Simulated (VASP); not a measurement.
# InSe (P-6m2) in VASP: single point with PBE

Aim: the single point of InSe with PBE.

Program: VASP 6.6.1. These are calculated values, not measurements. Logs are shortened: lines on timing, memory, paths and dates and some standing lists are left out, and cuts for length are marked.

## 1. The cell of the first run

It takes space group P-6m2 (No. 187, hexagonal). The conventional cell has a = 4.047 Å, b = 4.047 Å, c = 18.052 Å, α = 90.00°, β = 90.00°, γ = 120.00°. Within 3.5 Å of In (site symmetry 3m) lie 3 Se at 2.65 Å and 1 In at 2.79 Å. In (site symmetry 3m) has 3 Se at 2.65 Å and 1 In at 2.79 Å within 3.5 Å. Within 3.5 Å of Se (site symmetry 3m) lie 3 In at 2.65 Å. Within 3.5 Å of Se (site symmetry 3m) lie 3 In at 2.65 Å.

## 2. Single point, PBE

POSCAR

```
InSe
1.0
    4.0473293151      0.0000000000      0.0000000000
   -2.0236646576      3.5050900044      0.0000000000
    0.0000000000      0.0000000000     18.0520649100
In Se
4 4
Direct
    0.0000000000      0.0000000000      0.5773936800
    0.0000000000      0.0000000000      0.4226063200
    0.3333333300      0.6666666700      0.9226095100
    0.3333333300      0.6666666700      0.0773904900
    0.6666666700      0.3333333300      0.8530000700
    0.6666666700      0.3333333300      0.1469999300
    0.3333333300      0.6666666700      0.6470157200
    0.3333333300      0.6666666700      0.3529842800
```

INCAR.step1

```
SYSTEM = InSe
PREC     = Accurate       ! precision mode
ENCUT    = 400            ! plane-wave cutoff, eV
EDIFF    = 1E-6           ! SCF threshold, eV
ISMEAR   = 0              ! smearing method
SIGMA    = 0.05           ! smearing width, eV
LREAL    = .FALSE.        ! projectors in reciprocal space
LASPH    = .TRUE.         ! aspherical terms in the spheres
NELM     = 120            ! most SCF steps
ALGO     = Normal         ! electronic algorithm
ISIF     = 2              ! what is computed and relaxed
LWAVE    = .FALSE.        ! write WAVECAR
LCHARG   = .TRUE.         ! write CHGCAR
GGA      = PE             ! functional
NBANDS   = 48             ! bands
GGA_COMPAT= .FALSE.      
NEDOS    = 2001           ! points of the DOS
LORBIT   = 11             ! projections on sites
```

KPOINTS.step1

```
regular mesh
0
G
  9 9 2
  0 0 0
```

INCAR.step2

```
SYSTEM = InSe
PREC     = Accurate       ! precision mode
ENCUT    = 400            ! plane-wave cutoff, eV
EDIFF    = 1E-6           ! SCF threshold, eV
ISMEAR   = -5             ! smearing method
SIGMA    = 0.05           ! smearing width, eV
LREAL    = .FALSE.        ! projectors in reciprocal space
LASPH    = .TRUE.         ! aspherical terms in the spheres
NELM     = 120            ! most SCF steps
ALGO     = Normal         ! electronic algorithm
ISIF     = 2              ! what is computed and relaxed
LWAVE    = .FALSE.        ! write WAVECAR
LCHARG   = .FALSE.        ! write CHGCAR
GGA      = PE             ! functional
LORBIT   = 10             ! projections on sites
NBANDS   = 48             ! bands
NEDOS    = 2001           ! points of the DOS
ICHARG   = 11             ! starting density
GGA_COMPAT= .FALSE.
```

KPOINTS.step2

```
regular mesh
0
G
  14 14 3
  0 0 0
```

Potentials or basis: VASP PAW PBE potentials, release 64 (In_d, Se).

Run with:

```console
$ cat potpaw_PBE.64/In_d/POTCAR potpaw_PBE.64/Se/POTCAR > POTCAR
$ cp INCAR.step1 INCAR
$ cp KPOINTS.step1 KPOINTS
$ mpirun -np 1 vasp_std > vasp.out
$ cp INCAR.step2 INCAR
$ cp KPOINTS.step2 KPOINTS
$ mpirun -np 1 vasp_std > vasp.out
```

OUTCAR:

```text
SYSTEM = InSe
   PREC = Accurate
   ENCUT = 400
   EDIFF = 1E-6
   ISMEAR = -5
   LREAL = .FALSE.
   LASPH = .TRUE.
   NELM = 120
   ISIF = 2
   GGA = PE
   LORBIT = 10
   ICHARG = 11

 ion  position               nearest neighbor table
   1  0.000  0.000  0.577-   7 2.65   7 2.65   7 2.65   2 2.79
   2  0.000  0.000  0.423-   8 2.65   8 2.65   8 2.65   1 2.79
   3  0.333  0.667  0.923-   5 2.65   5 2.65   5 2.65   4 2.79
   4  0.333  0.667  0.077-   6 2.65   6 2.65   6 2.65   3 2.79
   5  0.667  0.333  0.853-   3 2.65   3 2.65   3 2.65
   6  0.667  0.333  0.147-   4 2.65   4 2.65   4 2.65
   7  0.333  0.667  0.647-   1 2.65   1 2.65   1 2.65
   8  0.333  0.667  0.353-   2 2.65   2 2.65   2 2.65

  LATTYP: Found a hexagonal cell.
 ALAT       =     4.0473293151
 C/A-ratio  =     4.4602411874

  Lattice vectors:

 A1 = (   4.0473293151,   0.0000000000,   0.0000000000)
 A2 = (  -2.0236646576,   3.5050900044,   0.0000000000)
 A3 = (   0.0000000000,   0.0000000000,  18.0520649100)

Analysis of symmetry for initial positions (statically):
=====================================================================
 Subroutine PRICEL returns:
 Original cell was already a primitive cell.

 Routine SETGRP: Setting up the symmetry group for a
 hexagonal supercell.

 Subroutine GETGRP returns: Found 12 space group operations
 (whereof 12 operations were pure point group operations)
 out of a pool of 24 trial point group operations.

The static configuration has the point symmetry D_3h.

Analysis of symmetry for dynamics (positions and initial velocities):
=====================================================================
 Subroutine PRICEL returns:
 Original cell was already a primitive cell.

 Routine SETGRP: Setting up the symmetry group for a
 hexagonal supercell.

 Subroutine GETGRP returns: Found 12 space group operations
 (whereof 12 operations were pure point group operations)
 out of a pool of 24 trial point group operations.

The dynamic configuration has the point symmetry D_3h.

 Subroutine INISYM returns: Found 12 space group operations
 (whereof 12 operations are pure point group operations),
 and found     1 'primitive' translations

----------------------------------------------------------------------------------------

                                     Primitive cell

  volume of cell :     256.0912

  direct lattice vectors                    reciprocal lattice vectors
     4.047329315  0.000000000  0.000000000     0.247076510  0.142649689  0.000000000
    -2.023664658  3.505090004  0.000000000     0.000000000  0.285299379  0.000000000
     0.000000000  0.000000000 18.052064910     0.000000000  0.000000000  0.055395325

  length of vectors
     4.047329315  4.047329315 18.052064910     0.285299379  0.285299379  0.055395325

  position of ions in fractional coordinates (direct lattice)
     0.000000000  0.000000000  0.577393680
     0.000000000  0.000000000  0.422606320
     0.333333330  0.666666670  0.922609510
     0.333333330  0.666666670  0.077390490
     0.666666670  0.333333330  0.853000070
     0.666666670  0.333333330  0.146999930
     0.333333330  0.666666670  0.647015720
     0.333333330  0.666666670  0.352984280

  ion indices of the primitive-cell ions
   primitive index   ion index
                 1           1
                 2           2
                 3           3
                 4           4
                 5           5
                 6           6
                 7           7
                 8           8

----------------------------------------------------------------------------------------

 KPOINTS: regular mesh

Automatic generation of k-mesh.
 Grid dimensions read from file:
 generate k-points for:   14   14    3

 Generating k-lattice:

  Cartesian coordinates                     Fractional coordinates (reciprocal lattice)
     0.017648322  0.010189264  0.000000000     0.071428571  0.000000000  0.000000000
     0.000000000  0.020378527  0.000000000     0.000000000  0.071428571  0.000000000
     0.000000000  0.000000000  0.018465108     0.000000000  0.000000000  0.333333333

  Length of vectors
     0.020378527  0.020378527  0.018465108

  Shift w.r.t. Gamma in fractional coordinates (k-lattice)
     0.000000000  0.000000000  0.000000000

 TETIRR: Found    511 inequivalent tetrahedra from     3528

 Subroutine IBZKPT returns following result:
 ===========================================

 Found     48 irreducible k-points:

 Following reciprocal coordinates:
            Coordinates               Weight
  0.000000  0.000000  0.000000      1.000000
  0.071429  0.000000  0.000000      6.000000
  0.142857  0.000000  0.000000      6.000000
  0.214286  0.000000  0.000000      6.000000
  0.285714  0.000000  0.000000      6.000000
  0.357143  0.000000  0.000000      6.000000
[... 16 lines left out ...]
  0.285714  0.285714  0.000000      6.000000
  0.357143  0.285714  0.000000      6.000000
 [... further k-points ...]
   k-points           NKPTS =     48   k-points in BZ     NKDIM =     48   number of bands    NBANDS=     48
   number of dos      NEDOS =   2001   number of ions     NIONS =      8
   total plane-waves  NPLWV =  94080
   dimension x,y,z NGX =    28 NGY =   28 NGZ =  120
   dimension x,y,z NGXF=    56 NGYF=   56 NGZF=  240
   ions per type =               4   4
   NGX,Y,Z   is equivalent  to a cutoff of  11.50, 11.50, 11.05 a.u.
   NGXF,Y,Z  is equivalent  to a cutoff of  23.00, 23.00, 22.10 a.u.
 SYSTEM =  InSe
   PREC   = accura    normal or accurate (medium, high low for compatibility)
   ISTART =      0    job   : 0-new  1-cont  2-samecut
   ICHARG =     11    charge: 1-file 2-atom 10-const
   ISPIN  =      1    spin polarized calculation?
   LNONCOLLINEAR =      F non collinear calculations
   LSORBIT =      F    spin-orbit coupling
   LASPH  =      T    aspherical Exc in radial PAW
   ENCUT  =  400.0 eV  29.40 Ry    5.42 a.u.   6.60  6.60 29.44*2*pi/ulx,y,z
   NELM   =    120;   NELMIN=  2; NELMDL=  0     # of ELM steps
   EDIFF  = 0.1E-05   stopping-criterion for ELM
   LREAL  =      F    real-space projection
   EDIFFG = 0.1E-04   stopping-criterion for IOM
   NSW    =      0    number of steps for IOM
   IBRION =     -1    ionic relax: 0-MD 1-quasi-New 2-CG
   NFREE  =      0    steps in history (QN), initial steepest desc. (CG)
   ISIF   =      2    stress and relaxation
   ISYM   =      2    0-nonsym 1-usesym 2-fastsym
   POTIM  = 0.5000    time-step for ionic-motion
   TEBEG  =    0.0;   TEEND  =   0.0 temperature during run
   PSTRESS=    0.0 pullay stress
   NELECT =      76.0000    total number of electrons
   NUPDOWN=      -1.0000    fix difference up-down
   EMIN   =  10.00;   EMAX   =-10.00  energy-range for DOS
   EFERMI =   0.00;   METHOD = LEGACY
   ISMEAR =    -5;   SIGMA  =   0.05  broadening in eV -4-tet -1-fermi 0-gaus
   EFERMI_NEDOS =   21; number of points for ismear=-14 and -15
   IALGO  =     38    algorithm
   IMIX   =      4    mixing-type and parameters
     AMIX     =   0.40;   BMIX     =  1.00
     AMIX_MAG =   1.60;   BMIX_MAG =  1.00
  volume/ion in A,a.u.               =      32.01       216.02
  Fermi-wavevector in a.u.,A,eV,Ry     =   1.091980  2.063542 16.223849  1.192419
  Thomas-Fermi vector in A             =   2.228236
   LORBIT       =     10    0 simple, 1 ext, 2 COOP (PROOUT), +10 PAW based schemes
   GGA     = PE    functional components
   LHFCALC =     F    Hartree Fock is set to
   AEXX    =    0.0000 exact exchange contribution
   IVDW    =     0    specifies the selected vdW correction
   LEPSILON=     F    determine dielectric tensor
   LRPA    =     F    only Hartree local field effects (RPA)
 non-spin polarized calculation
 Fermi weights with tetrahedron method with Bloechl corrections
  energy-cutoff  :      400.00
  volume of cell :      256.09
 maximum number of plane-waves:      4739
 NGX is ok and might be reduce to    28

 number of electron      75.9999981 magnetization

 Free energy of the ion-electron system (eV)
  ---------------------------------------------------
  ext. energy  EPLUGINS =         0.00000000
  ---------------------------------------------------
  free energy    TOTEN  =       -28.40849630 eV

  energy without entropy =      -28.40849630  energy(sigma->0) =      -28.40849630

 E-fermi :   3.0354     XC(G=0):  -8.4021

 val. band max:        3.0265092441   @ k =   0.0000   0.0000   0.0000
 cond. band min:       3.7436294656   @ k =   0.0000   0.0000   0.0000
 fundamental gap:      0.7171202214
 Fermi energy:         3.0354419208

 k-point     1 :       0.0000    0.0000    0.0000
  band No.  band energies     occupation
      1     -11.4993      2.00000
      2     -11.4980      2.00000
      3     -11.3136      2.00000
      4     -11.3136      2.00000
      5     -11.3123      2.00000
      6     -11.3123      2.00000
[... 40 lines left out ...]
     47       8.7498      0.00000
     48       8.7720      0.00000

 k-point     2 :       0.0714    0.0000    0.0000
  band No.  band energies     occupation
      1     -11.4992      2.00000
      2     -11.4978      2.00000
      3     -11.3311      2.00000
      4     -11.3296      2.00000
      5     -11.3127      2.00000
      6     -11.3114      2.00000
[... 40 lines left out ...]
     47       8.4940      0.00000
     48       8.5744      0.00000

 k-point     3 :       0.1429    0.0000    0.0000
  band No.  band energies     occupation
      1     -11.5011      2.00000
      2     -11.4997      2.00000
      3     -11.3733      2.00000
      4     -11.3710      2.00000
      5     -11.3107      2.00000
      6     -11.3094      2.00000
[... 1060 lines left out ...]
     47       8.6167      0.00000
     48       8.6390      0.00000

 k-point    24 :       0.3571    0.2857    0.0000
  band No.  band energies     occupation
      1     -11.6143      2.00000
      2     -11.6128      2.00000
      3     -11.5223      2.00000
      4     -11.5208      2.00000
      5     -11.4361      2.00000
      6     -11.4348      2.00000
[... 40 lines left out ...]
     47       8.7736      0.00000
     48       8.7796      0.00000

 [... further k-points ...]
[... 5 lines left out ...]
  --------------------------------------------------------------------------------------
  -------------------------------------------------------------------------------------
  Total        2.3145782      2.3145782      2.2433743     -0.0000000     -0.0000000      0.0000000
  in kB       14.4806424     14.4806424     14.0351716     -0.0000000     -0.0000000      0.0000000
  external PRESSURE =      14.3321521 kB  Pullay stress =       0.0000000 kB

 VOLUME and BASIS-vectors are now :
 -----------------------------------------------------------------------------
  energy-cutoff  :      400.00
  volume of cell :      256.09
      direct lattice vectors                 reciprocal lattice vectors
     4.047329315  0.000000000  0.000000000     0.247076510  0.142649689  0.000000000
    -2.023664658  3.505090004  0.000000000     0.000000000  0.285299379  0.000000000
     0.000000000  0.000000000 18.052064910     0.000000000  0.000000000  0.055395325

 POSITION                                       TOTAL-FORCE (eV/Angst)
 -----------------------------------------------------------------------------------
      0.00000      0.00000     10.42315        -0.000000     -0.000000     -0.110272
      0.00000      0.00000      7.62892        -0.000000     -0.000000      0.110272
     -0.00000      2.33673     16.65501         0.000000      0.000000      0.110882
     -0.00000      2.33673      1.39706        -0.000000     -0.000000     -0.110882
      2.02366      1.16836     15.39841        -0.000000     -0.000000     -0.254492
      2.02366      1.16836      2.65365        -0.000000     -0.000000      0.254492
     -0.00000      2.33673     11.67997        -0.000000     -0.000000      0.253632
     -0.00000      2.33673      6.37210        -0.000000     -0.000000     -0.253632
 -----------------------------------------------------------------------------------
    total drift:                                0.008449     -0.004878      0.000000

  FREE ENERGIE OF THE ION-ELECTRON SYSTEM (eV)
  ---------------------------------------------------
  free  energy   TOTEN  =       -28.4084963042 eV

  energy  without entropy=      -28.4084963042  energy(sigma->0) =      -28.40849630

 total charge

# of ion       s       p       d       tot
------------------------------------------
    1        0.859   0.660   9.883  11.402
    2        0.859   0.660   9.883  11.402
    3        0.859   0.660   9.883  11.402
    4        0.859   0.660   9.883  11.402
    5        1.470   2.338   0.021   3.830
    6        1.470   2.338   0.021   3.830
    7        1.470   2.338   0.021   3.830
    8        1.470   2.338   0.021   3.830
--------------------------------------------------
tot          9.318  11.992  39.618  60.927
```

It took 7.6 min on 1 thread of Intel Xeon 8259CL, shared host; peak memory 0.47 GiB.

What came out:

```
Valence electrons inside the program's atomic spheres : In 11.40; Se 3.83
```

Caveat: spin-orbit coupling is left out, which moves the levels of the heavy elements; this functional lacks dispersion, which binds layers or chains, so the pressure and a relaxed spacing across them are unreliable.
